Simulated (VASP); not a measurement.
# GaP (Imm2) in VASP: single point with PBEsol

Aim: the single point of GaP with PBEsol.

Program: VASP 6.6.1. These are calculated values, not measurements. Logs are shortened: lines on timing, memory, paths and dates and some standing lists are left out, and cuts for length are marked.

**1. The cell of the first run**

The structure is orthorhombic, space group Imm2 (No. 44). The conventional cell has a = 3.826 Å, b = 3.884 Å, c = 5.493 Å, α = 90.00°, β = 90.00°, γ = 90.00°. Within 3.1 Å of Ga (site symmetry mm2) lie 4 P at 2.36 to 2.37 Å. P (site symmetry mm2) has 4 Ga at 2.36 to 2.37 Å within 3.1 Å.

**2. Single point, PBEsol**

Contents of INCAR:

```
SYSTEM = GaP
PREC = Accurate
ENCUT = 500
EDIFF = 1E-6
ISMEAR = 0
SIGMA = 0.01
LREAL = .False.
LASPH = .True.
NELM = 120
ALGO = Normal
ISIF = 2
LWAVE = .False.
LCHARG = .False.
GGA = PS
NBANDS = 16
GGA_COMPAT = .False.
```

Contents of KPOINTS:

```
regular mesh
0
Gamma
  8 8 8
  0 0 0
```

Contents of POSCAR:

```
GaP
1.0
   -0.0205806966      2.7258364080      2.7464171046
    2.7258364080     -0.0205806966      2.7464171046
    2.7052557114      2.7052557114      0.0000000000
Ga P
1 1
Direct
   -0.0010092283     -0.0010092283      0.0010092283
    0.2510092283      0.2510092283      0.2489907717
```

Potentials or basis: VASP PAW PBE potentials, release 64 (Ga_d, P).

The run is started by

```
$ cat potpaw_PBE.64/Ga_d/POTCAR potpaw_PBE.64/P/POTCAR > POTCAR
$ mpirun -np 1 vasp_std > vasp.out
```

OUTCAR:

```text
SYSTEM = GaP
   PREC = Accurate
   ENCUT = 500
   EDIFF = 1E-6
   ISMEAR = 0
   LREAL = .False.
   LASPH = .True.
   NELM = 120
   ISIF = 2
   GGA = PS

 ion  position               nearest neighbor table
   1  0.999  0.999  0.001-   2 2.36   2 2.36   2 2.37   2 2.37
   2  0.251  0.251  0.249-   1 2.36   1 2.36   1 2.37   1 2.37

  LATTYP: Found a body centered orthorhombic cell.
 ALAT       =     3.8258093167
 B/A-ratio  =     1.0152153429
 C/A-ratio  =     1.4357313066

  Lattice vectors:

 A1 = (   0.0205806966,  -2.7258364080,  -2.7464171046)
 A2 = (  -0.0205806966,   2.7258364080,  -2.7464171046)
 A3 = (   2.7258364080,  -0.0205806966,   2.7464171046)

Analysis of symmetry for initial positions (statically):
=====================================================================
 Subroutine PRICEL returns:
 Original cell was already a primitive cell.

 Routine SETGRP: Setting up the symmetry group for a
 body centered orthorhombic supercell.

 Subroutine GETGRP returns: Found  4 space group operations
 (whereof  4 operations were pure point group operations)
 out of a pool of  8 trial point group operations.

The static configuration has the point symmetry C_2v.

Analysis of symmetry for dynamics (positions and initial velocities):
=====================================================================
 Subroutine PRICEL returns:
 Original cell was already a primitive cell.

 Routine SETGRP: Setting up the symmetry group for a
 body centered orthorhombic supercell.

 Subroutine GETGRP returns: Found  4 space group operations
 (whereof  4 operations were pure point group operations)
 out of a pool of  8 trial point group operations.

The dynamic configuration has the point symmetry C_2v.

 Subroutine INISYM returns: Found  4 space group operations
 (whereof  4 operations are pure point group operations),
 and found     1 'primitive' translations

----------------------------------------------------------------------------------------

                                     Primitive cell

  volume of cell :      40.8104

  direct lattice vectors                    reciprocal lattice vectors
    -0.020580697  2.725836408  2.746417105    -0.182055376  0.182055376  0.182055376
     2.725836408 -0.020580697  2.746417105     0.182055376 -0.182055376  0.182055376
     2.705255711  2.705255711  0.000000000     0.184825411  0.184825411 -0.182055376

  length of vectors
     3.869549664  3.869549664  3.825809317     0.315329162  0.315329162  0.318535752

  position of ions in fractional coordinates (direct lattice)
     0.998990772  0.998990772  0.001009228
     0.251009228  0.251009228  0.248990772

  ion indices of the primitive-cell ions
   primitive index   ion index
                 1           1
                 2           2

----------------------------------------------------------------------------------------

 KPOINTS: regular mesh

Automatic generation of k-mesh.
 Grid dimensions read from file:
 generate k-points for:    8    8    8

 Generating k-lattice:

  Cartesian coordinates                     Fractional coordinates (reciprocal lattice)
    -0.022756922  0.022756922  0.022756922     0.125000000  0.000000000  0.000000000
     0.022756922 -0.022756922  0.022756922     0.000000000  0.125000000  0.000000000
     0.023103176  0.023103176 -0.022756922     0.000000000  0.000000000  0.125000000

  Length of vectors
     0.039416145  0.039416145  0.039816969

  Shift w.r.t. Gamma in fractional coordinates (k-lattice)
     0.000000000  0.000000000  0.000000000

 Subroutine IBZKPT returns following result:
 ===========================================

 Found     95 irreducible k-points:

 Following reciprocal coordinates:
            Coordinates               Weight
  0.000000  0.000000  0.000000      1.000000
  0.125000 -0.000000  0.000000      4.000000
  0.250000 -0.000000  0.000000      4.000000
  0.375000  0.000000  0.000000      4.000000
  0.500000 -0.000000  0.000000      2.000000
  0.125000  0.125000  0.000000      2.000000
[... 16 lines left out ...]
  0.125000  0.000000  0.125000      4.000000
  0.250000  0.000000  0.125000      8.000000
 [... further k-points ...]
   k-points           NKPTS =     95   k-points in BZ     NKDIM =     95   number of bands    NBANDS=     16
   number of dos      NEDOS =    301   number of ions     NIONS =      2
   total plane-waves  NPLWV =  21952
   dimension x,y,z NGX =    28 NGY =   28 NGZ =   28
   dimension x,y,z NGXF=    56 NGYF=   56 NGZF=   56
   ions per type =               1   1
   NGX,Y,Z   is equivalent  to a cutoff of  12.03, 12.03, 12.17 a.u.
   NGXF,Y,Z  is equivalent  to a cutoff of  24.06, 24.06, 24.33 a.u.
 SYSTEM =  GaP
   PREC   = accura    normal or accurate (medium, high low for compatibility)
   ISTART =      0    job   : 0-new  1-cont  2-samecut
   ICHARG =      2    charge: 1-file 2-atom 10-const
   ISPIN  =      1    spin polarized calculation?
   LNONCOLLINEAR =      F non collinear calculations
   LSORBIT =      F    spin-orbit coupling
   LASPH  =      T    aspherical Exc in radial PAW
   ENCUT  =  500.0 eV  36.75 Ry    6.06 a.u.   7.06  7.06  6.98*2*pi/ulx,y,z
   NELM   =    120;   NELMIN=  2; NELMDL= -5     # of ELM steps
   EDIFF  = 0.1E-05   stopping-criterion for ELM
   LREAL  =      F    real-space projection
   EDIFFG = 0.1E-04   stopping-criterion for IOM
   NSW    =      0    number of steps for IOM
   IBRION =     -1    ionic relax: 0-MD 1-quasi-New 2-CG
   NFREE  =      0    steps in history (QN), initial steepest desc. (CG)
   ISIF   =      2    stress and relaxation
   ISYM   =      2    0-nonsym 1-usesym 2-fastsym
   POTIM  = 0.5000    time-step for ionic-motion
   TEBEG  =    0.0;   TEEND  =   0.0 temperature during run
   PSTRESS=    0.0 pullay stress
   NELECT =      18.0000    total number of electrons
   NUPDOWN=      -1.0000    fix difference up-down
   EMIN   =  10.00;   EMAX   =-10.00  energy-range for DOS
   EFERMI =   0.00;   METHOD = LEGACY
   ISMEAR =     0;   SIGMA  =   0.01  broadening in eV -4-tet -1-fermi 0-gaus
   EFERMI_NEDOS =   21; number of points for ismear=-14 and -15
   IALGO  =     38    algorithm
   IMIX   =      4    mixing-type and parameters
     AMIX     =   0.40;   BMIX     =  1.00
     AMIX_MAG =   1.60;   BMIX_MAG =  1.00
  volume/ion in A,a.u.               =      20.41       137.70
  Fermi-wavevector in a.u.,A,eV,Ry     =   1.246164  2.354909 21.128826  1.552925
  Thomas-Fermi vector in A             =   2.380354
   LORBIT       =      0    0 simple, 1 ext, 2 COOP (PROOUT), +10 PAW based schemes
   GGA     = PS    functional components
   LHFCALC =     F    Hartree Fock is set to
   AEXX    =    0.0000 exact exchange contribution
   IVDW    =     0    specifies the selected vdW correction
   LEPSILON=     F    determine dielectric tensor
   LRPA    =     F    only Hartree local field effects (RPA)
 non-spin polarized calculation
 Gauss-broadening in eV      SIGMA  =   0.01
  energy-cutoff  :      500.00
  volume of cell :       40.81
 maximum number of plane-waves:      1048
   NGX = 15   NGY = 15   NGZ = 13

 number of electron      18.0000013 magnetization

 Free energy of the ion-electron system (eV)
  ---------------------------------------------------
  ext. energy  EPLUGINS =         0.00000000
  ---------------------------------------------------
  free energy    TOTEN  =        -9.91627327 eV

  energy without entropy =       -9.91627327  energy(sigma->0) =       -9.91627327

 E-fermi :   4.6646     XC(G=0):  -9.9848

 val. band max:        4.5596379999   @ k =   0.0000   0.0000   0.0000
 cond. band min:       5.9722722864   @ k =   0.0000   0.0000   0.5000
 fundamental gap:      1.4126342866
 Fermi energy:         4.6646144784

 k-point     1 :       0.0000    0.0000    0.0000
  band No.  band energies     occupation
      1     -10.0425      2.00000
      2     -10.0406      2.00000
      3     -10.0399      2.00000
      4      -9.9433      2.00000
      5      -9.9424      2.00000
      6      -7.9766      2.00000
[... 8 lines left out ...]
     15      14.1759      0.00000
     16      14.3175      0.00000

 k-point     2 :       0.1250   -0.0000    0.0000
  band No.  band energies     occupation
      1     -10.0539      2.00000
      2     -10.0370      2.00000
      3     -10.0361      2.00000
      4      -9.9433      2.00000
      5      -9.9424      2.00000
      6      -7.7777      2.00000
[... 8 lines left out ...]
     15      13.6870      0.00000
     16      13.9148      0.00000

 k-point     3 :       0.2500   -0.0000    0.0000
  band No.  band energies     occupation
      1     -10.0824      2.00000
      2     -10.0274      2.00000
      3     -10.0265      2.00000
      4      -9.9420      2.00000
      5      -9.9413      2.00000
      6      -7.2137      2.00000
[... 8 lines left out ...]
     15      13.4976      0.00000
     16      14.2103      0.00000

 k-point     4 :       0.3750    0.0000    0.0000
  band No.  band energies     occupation
      1     -10.1083      2.00000
      2     -10.0200      2.00000
      3     -10.0191      2.00000
      4      -9.9385      2.00000
      5      -9.9379      2.00000
      6      -6.4274      2.00000
[... 8 lines left out ...]
     15      14.5242      0.00000
     16      14.6678      0.00000
[... 324 lines left out ...]
 k-point    22 :       0.0000    0.0000    0.1250
  band No.  band energies     occupation
      1     -10.0550      2.00000
      2     -10.0371      2.00000
      3     -10.0352      2.00000
      4      -9.9435      2.00000
      5      -9.9422      2.00000
      6      -7.7724      2.00000
[... 8 lines left out ...]
     15      13.6072      0.00000
     16      13.9637      0.00000

 k-point    23 :       0.1250    0.0000    0.1250
  band No.  band energies     occupation
      1     -10.0623      2.00000
      2     -10.0333      2.00000
      3     -10.0314      2.00000
      4      -9.9473      2.00000
      5      -9.9394      2.00000
      6      -7.7069      2.00000
[... 8 lines left out ...]
     15      14.3115      0.00000
     16      14.4603      0.00000

 k-point    24 :       0.2500    0.0000    0.1250
  band No.  band energies     occupation
      1     -10.0849      2.00000
      2     -10.0245      2.00000
      3     -10.0219      2.00000
      4      -9.9502      2.00000
      5      -9.9365      2.00000
      6      -7.2638      2.00000
[... 8 lines left out ...]
     15      14.4516      0.00000
     16      15.4240      0.00000

 [... further k-points ...]

------------------------ aborting loop because EDIFF is reached ----------------------------------------

  FORCE on cell =-STRESS in cart. coord.  units (eV):
  Direction    XX          YY          ZZ          XY          YZ          ZX
  --------------------------------------------------------------------------------------
  -------------------------------------------------------------------------------------
  Total       -0.2817200     -0.2817200     -0.4303978      0.2564305      0.0000000      0.0000000
  in kB      -11.0600477    -11.0600477    -16.8969907     10.0672064      0.0000000      0.0000000
  external PRESSURE =     -13.0056954 kB  Pullay stress =       0.0000000 kB

 VOLUME and BASIS-vectors are now :
 -----------------------------------------------------------------------------
  energy-cutoff  :      500.00
  volume of cell :       40.81
      direct lattice vectors                 reciprocal lattice vectors
    -0.020580697  2.725836408  2.746417105    -0.182055376  0.182055376  0.182055376
     2.725836408 -0.020580697  2.746417105     0.182055376 -0.182055376  0.182055376
     2.705255711  2.705255711  0.000000000     0.184825411  0.184825411 -0.182055376

 POSITION                                       TOTAL-FORCE (eV/Angst)
 -----------------------------------------------------------------------------------
      2.70526      2.70526      5.48729         0.000000      0.000000      0.001107
      1.35263      1.35263      1.37875        -0.000000     -0.000000     -0.001107
 -----------------------------------------------------------------------------------
    total drift:                               -0.000000     -0.000000      0.000034

  FREE ENERGIE OF THE ION-ELECTRON SYSTEM (eV)
  ---------------------------------------------------
  free  energy   TOTEN  =        -9.9162732721 eV

  energy  without entropy=       -9.9162732721  energy(sigma->0) =       -9.91627327
```

Wall time 78 s (1 thread of AMD EPYC 7R43 (Zen 3), shared host); peak memory 0.15 GiB.

What came out:

* Free energy: -9.9163 eV
* Pressure: -1.3 GPa
* Band gap on the k mesh: 1.41 eV (least direct gap 1.60 eV)

Levels at points of the mesh, in eV from the valence-band top:
```csv
k point,band 6,band 7,band 8,band 9,band 10,band 11,band 12,band 13
"(0.00, 0.00, 0.00)",-12.54,-0.12,-0.10,0.00,1.60,3.66,3.78,3.84
"(0.50, 0.00, 0.00)",-10.51,-6.74,-1.21,-1.10,1.56,4.57,4.67,8.04
"(0.50, 0.50, 0.00)",-9.60,-6.88,-2.81,-2.63,1.44,1.76,10.39,10.45
"(0.00, 0.00, 0.50)",-10.44,-6.71,-1.24,-1.22,1.41,4.54,4.55,7.96
"(0.50, 0.00, 0.50)",-9.56,-6.83,-2.78,-2.77,1.44,1.63,10.37,10.40
```

Caveat: the PAW data sets were made with another functional, which shifts forces and pressure a little.
